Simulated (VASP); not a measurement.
Set up this calculation in VASP 6.6.1, as the native input.

| Item | Value |
| --- | --- |
| Task | single point |
| Functional | PBE |
| Potentials or basis | VASP PAW PBE potentials, release 64 (Eu, O) |
| Cutoff | 600 eV |
| k mesh | 6 × 6 × 3 |
| Occupations | fermi-dirac, width 0.03 eV |
| Spin | no spin polarisation |
| Hubbard terms | Eu f U = 5.3 eV |
| Dipole correction | no |
| Further INCAR settings | ALGO = Normal; EDIFF = 1e-06; NBANDS = 31 |

The structure of EuO lies in POSCAR:

```
EuO
1.0
    0.0000000000      2.5719500000      2.5719500000
    2.5719500000      0.0000000000      2.5719500000
    5.1439000000      5.1439000000      0.0000000000
Eu O
2 2
Direct
    0.0000000000      0.0000000000      0.0000000000
    0.0000000000      0.0000000000      0.5000000000
    0.5000000000      0.5000000000      0.2500000000
    0.5000000000      0.5000000000      0.7500000000
```

The input as run:

INCAR

```
SYSTEM = EuO
ALGO = Normal
EDIFF = 1E-6
ENCUT = 600
GGA = PE
GGA_COMPAT = .False.
ISIF = 2
ISMEAR = -1
LASPH = .True.
LCHARG = .False.
LDAU = .True.
LDAUJ = 0 0
LDAUL = 3 -1
LDAUPRINT = 1
LDAUTYPE = 2
LDAUU = 5.3 0
LMAXMIX = 6
LREAL = .False.
LWAVE = .False.
NBANDS = 31
NELM = 200
PREC = Accurate
SIGMA = 0.03
```

KPOINTS

```
k-points
0
Gamma
  6 6 3
  0 0 0
```

Potentials or basis: VASP PAW PBE potentials, release 64 (Eu, O).

The run is started by

```sh
$ cat potpaw_PBE.64/Eu/POTCAR potpaw_PBE.64/O/POTCAR > POTCAR
$ mpirun -np 1 vasp_std > vasp.out
```

Results of the run:

```yaml
Pressure: -13.3 GPa
Band_gap_on_the_k_mesh: zero (bands 23 and 24 overlap by 0.44 eV)
```

Caveat: the cell stands under tension; spin-orbit coupling is left out, which moves the levels of the heavy elements; the run has no spin polarisation; U without spin polarisation on a metal has little footing.

Run time: 16 min on 1 thread of Intel Xeon 8259CL, with other jobs on the host, peak memory 0.25 GiB.
